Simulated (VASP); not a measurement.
# ZnO (P1) in VASP: a series of runs

The runs below take ZnO through single point, with PBE.

All numbers are computed with VASP 6.6.1; they aren't measurements. Logs are shortened: lines on timing, memory, paths and dates and some standing lists are left out, and cuts for length are marked.

**1. The cell of the first run**

The typed cell holds 24 atoms: a = 5.292 Å, b = 5.292 Å, c = 7.939 Å, α = 90.00°, β = 90.00°, γ = 90.00°.

**2. Single point, PBE**

Contents of INCAR:

```
SYSTEM = ZnO
ALGO = Normal
EDIFF = 1E-6
ENCUT = 520
GGA = PE
ISIF = 2
ISMEAR = -1
LASPH = .True.
LCHARG = .False.
LREAL = Auto
LWAVE = .False.
NBANDS = 126
NELM = 100
PREC = Accurate
SIGMA = 0.086
```

Contents of KPOINTS:

```
k-points
0
Gamma
  4 4 2
  0 0 0
```

Contents of POSCAR:

```
ZnO
1.0
    5.2923419180      0.0000000000      0.0000000000
    0.0000000000      5.2923419180      0.0000000000
    0.0000000000      0.0000000000      7.9385128770
Zn O
12 12
Direct
   -0.0068355372     -0.0010953563     -0.0141535325
   -0.0091016417      0.0072438630      0.3368353798
   -0.0019363828     -0.0069630800      0.6488863947
   -0.0160811605      0.5094137986     -0.0085374932
    0.0242692180      0.4911217076      0.3431069575
    0.0135163225      0.4981664150      0.6773549509
    0.4936179560      0.0280208653     -0.0105144378
    0.5185987683      0.0052424806      0.3407910325
    0.4881727296      0.0117862755      0.6674330674
    0.5097374738      0.4951053882      0.0119799516
    0.4934645268      0.5069589308      0.3437672826
    0.5105662185      0.4986202783      0.6624758417
    0.2800839445      0.2296943430      0.1736710668
    0.2822627531      0.2427205233      0.5164983749
    0.2384188360      0.2791913340      0.8270950872
    0.2767561172      0.7382973475      0.1553729293
    0.2572562433      0.7464704778      0.4995754320
    0.2454922641      0.7359019996      0.8183668781
    0.7648914342      0.2206089512      0.1535530670
    0.7754372381      0.2390865933      0.4855034009
    0.6999632785      0.2299938324      0.8299106019
    0.7746818069      0.7226273471      0.1881687443
    0.7722885375      0.7421098374      0.5151131028
    0.7574140262      0.6989831831      0.8337292012
```

Potentials or basis: VASP PAW PBE potentials, release 64 (Zn, O).

On the command line:

```bash
$ cat potpaw_PBE.64/Zn/POTCAR potpaw_PBE.64/O/POTCAR > POTCAR
$ mpirun -np 1 vasp_std > vasp.out
```

OUTCAR:

```text
SYSTEM = ZnO
   EDIFF = 1E-6
   ENCUT = 520
   GGA = PE
   ISIF = 2
   ISMEAR = -1
   LASPH = .True.
   LREAL = Auto
   NELM = 100
   PREC = Accurate

 ion  position               nearest neighbor table
   1  0.993  0.999  0.986-  19 2.15  21 2.33  15 2.34  18 2.34  24 2.35  16 2.44  13 2.45  22 2.46
                             4 2.59   7 2.65   7 2.65   3 2.68   4 2.70   2 2.79
   2  0.991  0.007  0.337-  20 2.05  19 2.20  22 2.23  23 2.30  13 2.33  17 2.36  14 2.44   3 2.48
                             8 2.50   5 2.57   5 2.74   1 2.79   8 2.79
   3  0.998  0.993  0.649-  23 2.08  20 2.18  17 2.23  14 2.26  18 2.32  15 2.43  21 2.48   2 2.48
                            24 2.49   9 2.60   6 2.63   1 2.68   6 2.68   9 2.70
   4  0.984  0.509  0.991-  24 2.00  22 2.22  15 2.24  18 2.29  19 2.31  16 2.36  21 2.47   6 2.50
                            10 2.52   1 2.59   1 2.70  10 2.79   5 2.80
   5  0.024  0.491  0.343-  22 2.18  20 2.19  17 2.21  23 2.33  14 2.34  13 2.36  16 2.39  11 2.48
                            19 2.49   2 2.57   6 2.65   2 2.74   4 2.80  11 2.81
   6  0.014  0.498  0.677-  15 2.04  18 2.08  24 2.12  23 2.23  17 2.32  14 2.34  20 2.41  21 2.50
                             4 2.50   3 2.63  12 2.63   5 2.65  12 2.66   3 2.68
   7  0.494  0.028  0.989-  21 1.98  13 2.13  19 2.19  15 2.29  16 2.32  18 2.44  10 2.48   9 2.56
                             1 2.65   1 2.65   8 2.79  10 2.83
   8  0.519  0.005  0.341-  20 2.17  13 2.18  14 2.26  19 2.28  17 2.32  22 2.35  23 2.38  16 2.41
                             2 2.50   9 2.60  11 2.64  11 2.66   2 2.79   7 2.79
   9  0.488  0.012  0.667-  14 2.03  21 2.06  18 2.28  17 2.29  15 2.31  23 2.40  20 2.42   7 2.56
                            12 2.58   8 2.60   3 2.60   3 2.70  12 2.72
  10  0.510  0.495  0.012-  16 2.11  24 2.21  21 2.25  13 2.26  19 2.28  22 2.32  15 2.35  18 2.44
                             7 2.48   4 2.52  11 2.64  12 2.77   4 2.79   7 2.83
  11  0.493  0.507  0.344-  17 2.17  22 2.25  16 2.25  14 2.26  13 2.29  20 2.35  23 2.36   5 2.48
                            12 2.53  10 2.64   8 2.64   8 2.66   5 2.81
  12  0.511  0.499  0.662-  14 2.15  24 2.16  21 2.19  23 2.22  18 2.25  15 2.27  17 2.28  20 2.41
                            11 2.53   9 2.58   6 2.63   6 2.66   9 2.72  10 2.77
  13  0.280  0.230  0.174-   7 2.13   8 2.18  10 2.26  11 2.29   2 2.33   5 2.36   1 2.45
  14  0.282  0.243  0.516-   9 2.03  12 2.15  11 2.26   8 2.26   3 2.26   6 2.34   5 2.34   2 2.44
[... 13 lines left out ...]
  22  0.775  0.723  0.188-   5 2.18   4 2.22   2 2.23  11 2.25  10 2.32   8 2.35   1 2.46
  23  0.772  0.742  0.515-   3 2.08  12 2.22   6 2.23   2 2.30   5 2.33  11 2.36   8 2.38   9 2.40

  24  0.757  0.699  0.834-   4 2.00   6 2.12  12 2.16  10 2.21   1 2.35   3 2.49

  LATTYP: Found a simple tetragonal cell.
 ALAT       =     5.2923419180
 C/A-ratio  =     1.5000000000

  Lattice vectors:

 A1 = (   5.2923419180,   0.0000000000,   0.0000000000)
 A2 = (   0.0000000000,   5.2923419180,   0.0000000000)
 A3 = (   0.0000000000,   0.0000000000,   7.9385128770)

Analysis of symmetry for initial positions (statically):
=====================================================================
 Subroutine PRICEL returns:
 Original cell was already a primitive cell.

 Routine SETGRP: Setting up the symmetry group for a
 simple tetragonal supercell.

 Subroutine GETGRP returns: Found  1 space group operations
 (whereof  1 operations were pure point group operations)
 out of a pool of 16 trial point group operations.

The static configuration has the point symmetry C_1 .

Analysis of symmetry for dynamics (positions and initial velocities):
=====================================================================
 Subroutine PRICEL returns:
 Original cell was already a primitive cell.

 Routine SETGRP: Setting up the symmetry group for a
 simple tetragonal supercell.

 Subroutine GETGRP returns: Found  1 space group operations
 (whereof  1 operations were pure point group operations)
 out of a pool of 16 trial point group operations.

The dynamic configuration has the point symmetry C_1 .

 Subroutine INISYM returns: Found  1 space group operations
 (whereof  1 operations are pure point group operations),
 and found     1 'primitive' translations

----------------------------------------------------------------------------------------

                                     Primitive cell

  volume of cell :     222.3489

  direct lattice vectors                    reciprocal lattice vectors
     5.292341918  0.000000000  0.000000000     0.188952266  0.000000000  0.000000000
     0.000000000  5.292341918  0.000000000     0.000000000  0.188952266  0.000000000
[... 69 lines left out ...]
     0.047238067  0.000000000  0.000000000     0.250000000  0.000000000  0.000000000
     0.000000000  0.047238067  0.000000000     0.000000000  0.250000000  0.000000000
     0.000000000  0.000000000  0.062984089     0.000000000  0.000000000  0.500000000

  Length of vectors
     0.047238067  0.047238067  0.062984089

  Shift w.r.t. Gamma in fractional coordinates (k-lattice)
     0.000000000  0.000000000  0.000000000

 Subroutine IBZKPT returns following result:
 ===========================================

 Found     20 irreducible k-points:

 Following reciprocal coordinates:
            Coordinates               Weight
  0.000000  0.000000  0.000000      1.000000
  0.250000  0.000000  0.000000      2.000000
  0.000000  0.250000  0.000000      2.000000
  0.500000  0.000000  0.000000      1.000000
  0.000000  0.500000  0.000000      1.000000
  0.250000  0.250000  0.000000      2.000000
[... 12 lines left out ...]
 -0.250000  0.500000  0.500000      2.000000
  0.500000  0.500000  0.500000      1.000000
   k-points           NKPTS =     20   k-points in BZ     NKDIM =     20   number of bands    NBANDS=    126
   number of dos      NEDOS =    301   number of ions     NIONS =     24
   total plane-waves  NPLWV =  96000
   dimension x,y,z NGX =    40 NGY =   40 NGZ =   60
   dimension x,y,z NGXF=    80 NGYF=   80 NGZF=  120
   ions per type =              12  12
   NGX,Y,Z   is equivalent  to a cutoff of  12.57, 12.57, 12.57 a.u.
   NGXF,Y,Z  is equivalent  to a cutoff of  25.13, 25.13, 25.13 a.u.
 SYSTEM =  ZnO
   PREC   = accura    normal or accurate (medium, high low for compatibility)
   ISTART =      0    job   : 0-new  1-cont  2-samecut
   ICHARG =      2    charge: 1-file 2-atom 10-const
   ISPIN  =      1    spin polarized calculation?
   LNONCOLLINEAR =      F non collinear calculations
   LSORBIT =      F    spin-orbit coupling
   LASPH  =      T    aspherical Exc in radial PAW
   ENCUT  =  520.0 eV  38.22 Ry    6.18 a.u.   9.84  9.84 14.76*2*pi/ulx,y,z
   NELM   =    100;   NELMIN=  2; NELMDL= -5     # of ELM steps
   EDIFF  = 0.1E-05   stopping-criterion for ELM
   LREAL  =      T    real-space projection
   EDIFFG = 0.1E-04   stopping-criterion for IOM
   NSW    =      0    number of steps for IOM
   IBRION =     -1    ionic relax: 0-MD 1-quasi-New 2-CG
   NFREE  =      0    steps in history (QN), initial steepest desc. (CG)
   ISIF   =      2    stress and relaxation
   ISYM   =      2    0-nonsym 1-usesym 2-fastsym
   POTIM  = 0.5000    time-step for ionic-motion
   TEBEG  =    0.0;   TEEND  =   0.0 temperature during run
   PSTRESS=    0.0 pullay stress
   NELECT =     216.0000    total number of electrons
   NUPDOWN=      -1.0000    fix difference up-down
   EMIN   =  10.00;   EMAX   =-10.00  energy-range for DOS
   EFERMI =   0.00;   METHOD = LEGACY
   ISMEAR =    -1;   SIGMA  =   0.09  broadening in eV -4-tet -1-fermi 0-gaus
   EFERMI_NEDOS =   21; number of points for ismear=-14 and -15
   IALGO  =     38    algorithm
   IMIX   =      4    mixing-type and parameters
     AMIX     =   0.40;   BMIX     =  1.00
     AMIX_MAG =   1.60;   BMIX_MAG =  1.00
  volume/ion in A,a.u.               =       9.26        62.52
  Fermi-wavevector in a.u.,A,eV,Ry     =   1.621366  3.063938 35.767379  2.628828
  Thomas-Fermi vector in A             =   2.715154
   LORBIT       =      0    0 simple, 1 ext, 2 COOP (PROOUT), +10 PAW based schemes
   GGA     = PE    functional components
   LHFCALC =     F    Hartree Fock is set to
   AEXX    =    0.0000 exact exchange contribution
   IVDW    =     0    specifies the selected vdW correction
   LEPSILON=     F    determine dielectric tensor
   LRPA    =     F    only Hartree local field effects (RPA)
 non-spin polarized calculation
  energy-cutoff  :      520.00
  volume of cell :      222.35
 maximum number of plane-waves:      6020
   NGX = 19   NGY = 19   NGZ = 29

 number of electron     215.9999997 magnetization

 Free energy of the ion-electron system (eV)
  ---------------------------------------------------
  ext. energy  EPLUGINS =         0.00000000
  ---------------------------------------------------
  free energy    TOTEN  =       -89.06278566 eV

  energy without entropy =      -89.03574453  energy(sigma->0) =      -89.04926510

 E-fermi :   3.8635     XC(G=0): -12.7436

 val. band max:        3.6195070395   @ k =   0.0000   0.0000   0.0000
 cond. band min:       4.5348440908   @ k =   0.2500   0.0000   0.0000
 fundamental gap:      0.9153370514
 Fermi energy:         3.8634792768

 k-point     1 :       0.0000    0.0000    0.0000
  band No.  band energies     occupation
      1     -15.5187      2.00000
      2     -14.6501      2.00000
      3     -14.2845      2.00000
      4     -14.1495      2.00000
      5     -14.1377      2.00000
      6     -13.6695      2.00000
[... 2449 lines left out ...]
    119       9.0525      0.00000
    120       9.1592      0.00000
 [bands above 120 left out]

------------------------ aborting loop because EDIFF is reached ----------------------------------------

  FORCE on cell =-STRESS in cart. coord.  units (eV):
  Direction    XX          YY          ZZ          XY          YZ          ZX
  --------------------------------------------------------------------------------------
  -------------------------------------------------------------------------------------
  Total       19.6997009     18.5962525     20.5013777     -0.5354944      0.0630838      0.5616895
  in kB      141.9499596    133.9988509    147.7265948     -3.8586072      0.4545624      4.0473612
  external PRESSURE =     141.2251351 kB  Pullay stress =       0.0000000 kB

 VOLUME and BASIS-vectors are now :
 -----------------------------------------------------------------------------
  energy-cutoff  :      520.00
  volume of cell :      222.35
      direct lattice vectors                 reciprocal lattice vectors
     5.292341918  0.000000000  0.000000000     0.188952266  0.000000000  0.000000000
     0.000000000  5.292341918  0.000000000     0.000000000  0.188952266  0.000000000
     0.000000000  0.000000000  7.938512877     0.000000000  0.000000000  0.125968178

 POSITION                                       TOTAL-FORCE (eV/Angst)
 -----------------------------------------------------------------------------------
      5.25617      5.28654      7.82615         0.207518      0.056900      0.259620
      5.24417      0.03834      2.67397         0.819433     -0.790268     -1.497277
      5.28209      5.25549      5.15119         0.045142     -0.074783      0.787313
      5.20723      2.69599      7.87074         1.017584     -0.264398      1.271012
      0.12844      2.59918      2.72376        -0.716866      0.605271     -0.694282
      0.07153      2.63647      5.37719        -0.159596      0.093375     -0.584025
[... 16 lines left out ...]
      4.08721      3.92750      4.08923        -0.692198      0.043917      0.368538
      4.00849      3.69926      6.61857        -0.403368      0.688007      1.010640
 -----------------------------------------------------------------------------------
    total drift:                               -0.004817      0.000494     -0.005465

  FREE ENERGIE OF THE ION-ELECTRON SYSTEM (eV)
  ---------------------------------------------------
  free  energy   TOTEN  =       -89.0627856631 eV

  energy  without entropy=      -89.0357445337  energy(sigma->0) =      -89.04926510
```

It took 36 min on 1 thread of Intel Xeon 8259CL, shared host; peak memory 0.53 GiB.

Results:

```
Free energy   : -89.0628 eV
Pressure      : 14.1 GPa
Largest force : 2.568 eV/Å
```

Forces in eV/Å, atoms in the order of the input:
```
Zn   0.208  0.057  0.260
Zn   0.819 -0.790 -1.497
Zn   0.045 -0.075  0.787
Zn   1.018 -0.264  1.271
Zn  -0.717  0.605 -0.694
Zn  -0.160  0.093 -0.584
Zn  -0.719 -1.252  1.017
Zn  -0.712 -0.275 -0.873
Zn   0.047 -0.958  0.273
Zn  -0.635  0.950  0.072
Zn   0.662  0.307 -0.748
Zn   0.106  0.640  0.665
O   -0.371  0.212  0.860
O    0.016  0.277 -0.665
O   -1.864 -1.120  1.366
O    0.125 -0.177 -0.554
O    0.362 -0.023 -1.239
O    0.411  2.394  0.173
O    0.850 -0.208 -0.773
O    0.461  0.466 -0.045
O    0.835 -1.213 -0.973
O    0.310 -0.380  0.521
O   -0.692  0.044  0.369
O   -0.403  0.688  1.011
```

Stress tensor (GPa, compression positive):
```
14.19 -0.39  0.40
-0.39 13.40  0.05
 0.40  0.05 14.77
```

Levels at points of the mesh, in eV from the Fermi level:
```
           k point  band 105  band 106  band 107  band 108  band 109  band 110  band 111  band 112
(0.00, 0.00, 0.00)     -0.35     -0.34     -0.31     -0.26     -0.24      2.63      3.03      3.24
(0.50, 0.00, 0.00)     -0.49     -0.47     -0.36     -0.32      2.16      2.23      3.98      4.12
(0.00, 0.50, 0.00)     -0.55     -0.50     -0.39     -0.31      2.21      2.31      3.93      4.11
(0.50, 0.50, 0.00)     -0.89     -0.75     -0.58     -0.50      3.72      4.00      4.04      4.17
(0.00, 0.00, 0.50)     -0.38     -0.31     -0.28     -0.25      1.10      1.26      2.76      2.78
(0.50, 0.00, 0.50)     -0.77     -0.58     -0.51     -0.31      2.99      3.17      3.32      3.43
(0.00, 0.50, 0.50)     -0.79     -0.63     -0.47     -0.37      3.21      3.25      3.40      3.50
(0.50, 0.50, 0.50)     -1.25     -1.21     -1.11     -1.00      3.88      4.11      4.21      4.31
```

Caveat: the k points lie up to 0.40 Å⁻¹ apart; the atoms stand as in a frame of molecular dynamics; forces of over 1 eV/Å act on the atoms, so gaps and moduli don't describe the material at rest.

[end of part 1 of 2]
